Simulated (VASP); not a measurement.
Te2Mo: single point with PBE0

The system is Te2Mo, a slab with vacuum.

```xyz
3
Lattice="3.5614 0.0000 0.0000 -1.7807 3.0842 0.0000 0.0000 0.0000 31.5342" Properties=species:S:1:pos:R:3 pbc="T T T"
Mo    0.0000    2.0562    9.0000
Te    1.7807    1.0281   10.7890
Te    1.7807    1.0281    7.2110
```

```
Program                            : VASP 6.6.1
Task                               : single point
Functional                         : PBE0
Potentials or basis                : VASP PAW PBE potentials, release 64 (Mo_sv, Te)
Cutoff                             : 520 eV
k mesh                             : 6 × 6 × 1
Occupations                        : gaussian, width 0.01 eV
Spin                               : no spin polarisation
Dipole correction                  : yes
Grid for exact exchange (PRECFOCK) : Normal
Further INCAR settings             : ALGO = Normal; EDIFF = 1e-07; NBANDS = 20
Share of exact exchange            : 0.25
```

The largest force is 0.304 eV/Å. The band gap on the k mesh is 2.13 eV.

Forces on the atoms (eV/Å):
```
Mo   0.000  0.000  0.000
Te   0.000  0.000 -0.304
Te   0.000  0.000  0.304
```

Levels at points of the mesh, in eV from the valence-band top:
```
           k point  band 10  band 11  band 12  band 13  band 14  band 15  band 16  band 17
(0.00, 0.00, 0.00)    -1.94    -1.08    -1.08    -0.49     4.34     4.34     4.70     4.70
(0.50, 0.00, 0.00)    -2.71    -1.89    -0.88    -0.50     2.53     2.99     4.66     5.12
```

It took 34 min on 1 thread of AMD EPYC 7R13 Processor (Zen 3), with other jobs on the host, peak memory 0.51 GiB.

Caveat: the PAW data sets were made with another functional, which shifts forces and pressure a little; spin-orbit coupling is left out, which moves the levels of the heavy elements.
